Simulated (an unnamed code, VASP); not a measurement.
## One calculation of F, two programs

```
F
1.0
    -1.48125    1.48125    1.48125
     1.48125   -1.48125    1.48125
     1.48125    1.48125   -1.48125
F
1
Cartesian
  0.0000 0.0000 0.0000
```

Alike in both runs: task relaxation of cell and atoms; functional PBEsol; k mesh 20 × 20 × 20; occupations fermi-dirac, width 0.1 eV; no spin polarisation.

```csv
,VASP,unnamed code
version,VASP 6.6.1,unnamed code
potentials or method,"VASP PAW PBE potentials, release 64 (F)","PAW with the unnamed code's default frozen-core files, scalar-relativistic"
plane-wave cutoff (eV),600,420
valence electrons in the cell,7,7
```

```csv
,VASP,unnamed code,unnamed code less VASP
relaxed volume (Å³/atom),9.16,9.24,+0.084
relaxed cell length with the largest relative difference (Å),2.283,2.290,+0.0070
```

VASP's potentials were made for PBE, not for PBEsol.

Noted on VASP's run: the volume moved by over 15 %.

Time and hardware:

- unnamed code: 5.6 s of wall time on 1 thread of an AMD EPYC 9R45 (Zen 5), started by `dft run input.yaml --threads 1 --pin off --max-ram 2048MiB --backend cpu --events-out ev --progress --plain --runs-dir out`.

Each run was timed once on a host shared with other jobs, which can slow it. The unnamed code's time covers its whole relaxation, of 12 steps. The unnamed code was a development build.
